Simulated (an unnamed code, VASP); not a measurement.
## One calculation of Tl, two programs

The input INCAR:

```
SYSTEM = Tl
PREC = Accurate
ENCUT = 500
EDIFF = 1E-6
ISMEAR = 0
SIGMA = 0.1
LREAL = .False.
LASPH = .True.
NELM = 120
ALGO = Normal
ISIF = 2
LWAVE = .False.
LCHARG = .True.
GGA = PE
IVDW = 12
LELF = .True.
LVHAR = .True.
NBANDS = 12
GGA_COMPAT = .False.
```

The input KPOINTS:

```
Automatic mesh
0
Gamma
  6 6 6
  0 0 0
```

Contents of POSCAR:

```
Tl
1.0
    0.0000000000      2.4663412330      2.4663412330
    2.4663412330      0.0000000000      2.4663412330
    2.4663412330      2.4663412330      0.0000000000
Tl
1
Direct
    0.0000000000      0.0000000000      0.0000000000
```

Input for the unnamed code:

```yaml
crystal:
  lattice:
    - [0.0, 2.466341233, 2.466341233]
    - [2.466341233, 0.0, 2.466341233]
    - [2.466341233, 2.466341233, 0.0]
  atoms:
    - { symbol: Tl, position: [0.0, 0.0, 0.0] }
basis:
  ecutwfc: 420
kpoints:
  mp_grid: { grid: [6, 6, 6] }
hamiltonian:
  xc: pbe
  dispersion: d3bj
scf:
  occupations: { method: gaussian, width: 0.1 }
output:
  forces: true
  stress: true
  eigenvalues: true
```

Alike in both runs: task single point; functional PBE; dispersion D3(BJ); k mesh 6 × 6 × 6; occupations gaussian, width 0.1 eV; no spin polarisation.

|  | VASP | unnamed code |
| --- | --- | --- |
| version | VASP 6.6.1 | unnamed code |
| potentials or method | VASP PAW PBE potentials, release 64 (Tl_d) | scalar-relativistic, plane waves, PAW |
| plane-wave cutoff (eV) | 500 | 420 |
| valence electrons in the cell | 13 | 13 |

The unnamed code gave:

* gap on the k mesh at the Fermi level (eV): none
* pressure (GPa): -0.4

Q: What did VASP give for the same quantities?

A: gap on the k mesh at the Fermi level (eV): none; pressure (GPa): -0.5.

A gap of «none» marks a metal or a gap that the smearing closes.

The k mesh is coarse, so the values compare programs but aren't converged. Neither program's run includes spin-orbit coupling.

How long it took:

- unnamed code: 0.88 s of wall time on 1 thread (processor not recorded), started by `dft run input.yaml --threads 1 --pin off --max-ram 1331MiB --backend cpu --events-out ev --progress --plain --runs-dir out`.

Each time is that of a single run on a shared host, so it is rough. A run may also have computed things that aren't shown. The unnamed code was a development build.
